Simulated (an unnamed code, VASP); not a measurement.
## ScHBr2 in VASP and in the unnamed code

```
CELL_PARAMETERS angstrom
5.27070 0.00042 -0.00446
0.00029 5.28582 -0.00668
-0.00707 -0.00972 7.81982
ATOMIC_POSITIONS crystal
Sc 0.00232 0.97750 0.49983
Sc 0.99667 0.98538 0.99989
H 0.00083 0.02272 0.25029
H 0.00054 0.02230 0.74956
Br 0.50203 0.99533 0.49643
Br 0.49775 0.00530 0.99659
Br 0.00252 0.49219 0.50371
Br 0.99735 0.49929 0.00369
```

Change from the starting cell: cell x2, atoms moved at random (sigma 0.15 Å) and cell strained at random (1.5 %), then relaxed without symmetry.

Alike in both runs: functional PBE; k mesh 4 × 4 × 2; occupations gaussian, width 0.1 eV; no spin polarisation.

The unnamed code relaxed the structure, and its values are those at the end. VASP's run is a single point on that final structure, the one shown.

```csv
,VASP,unnamed code
version,VASP 6.6.1,unnamed code
potentials or method,"VASP PAW PBE potentials, release 64 (Sc_sv, H, Br), cutoff 520 eV","scalar-relativistic, plane waves, PAW"
valence electrons in the cell,52,52
```

```csv
,VASP,unnamed code,unnamed code less VASP
gap on the k mesh at the Fermi level (eV),1.85,1.86,+0.008
least direct gap on the mesh (eV),1.85,1.86,+0.008
pressure (GPa),0.1,0.0,-0.09
```

The functional is the same, so the differences come from potentials, cutoffs and numerics.

Run times:

|  | VASP | unnamed code |
| --- | --- | --- |
| wall time | not given | 87 s |
| run on | 1 core | 1 thread |
| processor | Intel Xeon 6975P-C (Granite Rapids) | Arm Neoverse V1 |
| launch command | `mpirun -np 1 vasp_std > vasp.out` | `dft run input.yaml --threads 1 --pin off --max-ram 2048MiB --backend cpu --events-out ev --progress --plain --runs-dir out` |

Each run was timed once on a shared host, so it is rough. The unnamed code's time covers its whole relaxation, of 6 steps. The unnamed code was a development build. These times show the scale of the cost.
